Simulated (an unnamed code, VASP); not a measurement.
# Si3N4 in VASP and in the unnamed code

The input INCAR:

```
SYSTEM = Si3N4
PREC = Accurate
ENCUT = 600
EDIFF = 1E-6
ISMEAR = 0
SIGMA = 0.02
LREAL = .FALSE.
LASPH = .TRUE.
NELM = 100
ALGO = Normal
ISIF = 3
LWAVE = .FALSE.
LCHARG = .FALSE.
GGA = PS
IBRION = 2
NSW = 100
EDIFFG = -0.005
```

The input KPOINTS:

```
Automatic mesh
0
G
  6 6 8
  0 0 0
```

POSCAR

```
Si3N4
1.0
    7.6044000000      0.0000000000      0.0000000000
   -3.8022000000      6.5856035805      0.0000000000
    0.0000000000      0.0000000000      2.9063000000
Si N
6 8
Direct
    0.7684770000      0.1745570000      0.2500000000
    0.5939200000      0.7684770000      0.7500000000
    0.8254430000      0.5939200000      0.2500000000
    0.2315230000      0.8254430000      0.7500000000
    0.4060800000      0.2315230000      0.2500000000
    0.1745570000      0.4060800000      0.7500000000
    0.0305000000      0.3302400000      0.2500000000
    0.7002600000      0.0305000000      0.7500000000
    0.6697600000      0.7002600000      0.2500000000
    0.9695000000      0.6697600000      0.7500000000
    0.2997400000      0.9695000000      0.2500000000
    0.3302400000      0.2997400000      0.7500000000
    0.6666666667      0.3333333333      0.2500000000
    0.3333333333      0.6666666667      0.7500000000
```

Input for the unnamed code:

```yaml
crystal:
  lattice:
    - [7.6044, 0.0, 0.0]
    - [-3.8022, 6.5856035805, 0.0]
    - [0.0, 0.0, 2.9063]
  atoms:
    - { symbol: Si, position: [0.768477, 0.174557, 0.25] }
    - { symbol: Si, position: [0.59392, 0.768477, 0.75] }
    - { symbol: Si, position: [0.825443, 0.59392, 0.25] }
    - { symbol: Si, position: [0.231523, 0.825443, 0.75] }
    - { symbol: Si, position: [0.40608, 0.231523, 0.25] }
    - { symbol: Si, position: [0.174557, 0.40608, 0.75] }
    - { symbol: "N", position: [0.0305, 0.33024, 0.25] }
    - { symbol: "N", position: [0.70026, 0.0305, 0.75] }
    - { symbol: "N", position: [0.66976, 0.70026, 0.25] }
    - { symbol: "N", position: [0.9695, 0.66976, 0.75] }
    - { symbol: "N", position: [0.29974, 0.9695, 0.25] }
    - { symbol: "N", position: [0.33024, 0.29974, 0.75] }
    - { symbol: "N", position: [0.6666666667, 0.3333333333, 0.25] }
    - { symbol: "N", position: [0.3333333333, 0.6666666667, 0.75] }
basis:
  ecutwfc: 420
kpoints:
  mp_grid: { grid: [6, 6, 8] }
hamiltonian:
  xc: pbesol
scf:
  occupations: { method: gaussian, width: 0.02 }
output:
  forces: true
  stress: true
  eigenvalues: true
  write_density: true
  write_potential: true
  elf: true
  volumetric_format: npy
relax:
  adjacent_minimum: "off"
  f_tol: 0.005
  max_steps: 80
  cell: { stress_tol: 0.05 }
```

Alike in both runs: task relaxation of cell and atoms; functional PBEsol; k mesh 6 × 6 × 8; occupations gaussian, width 0.02 eV; no spin polarisation.

|  | VASP | unnamed code |
| --- | --- | --- |
| version | VASP 6.6.1 | unnamed code |
| potentials or method | VASP PAW PBE potentials, release 64 (Si, N) | scalar-relativistic, plane waves, PAW |
| plane-wave cutoff (eV) | 600 | 420 |
| valence electrons in the cell | 64 | 64 |

The unnamed code gave:

| Quantity | Value |
| --- | --- |
| gap on the k mesh at the Fermi level, each at its own relaxed structure (eV) | 4.20 |
| relaxed volume (Å³/atom) | 10.47 |
| relaxed length of the cell vector where the two differ most in proportion (Å) | 7.624 |

Q: What did VASP give for the same quantities?

A: gap on the k mesh at the Fermi level, each at its own relaxed structure (eV): 4.19; relaxed volume (Å³/atom): 10.47; relaxed length of the cell vector where the two differ most in proportion (Å): 7.626.

VASP's potentials were made for PBE, not for PBEsol.

Time and hardware:

|  | VASP | unnamed code |
| --- | --- | --- |
| wall time | not given | 23 s |
| run on | 1 core | 4 threads |
| processor | Intel Xeon 6975P-C (Granite Rapids) | AMD EPYC 7R43 (Zen 3) |
| launch command | `mpirun -np 1 vasp_std > vasp.out` | `dft run input.yaml --threads 4 --pin off --max-ram 10240MiB --backend cpu --events-out ev --progress --plain --runs-dir out` |

Each time is that of a single run on a host shared with other jobs, which can slow it. The unnamed code's time covers its whole relaxation, of 5 steps. The unnamed code was a development build. These times show the scale of the cost.
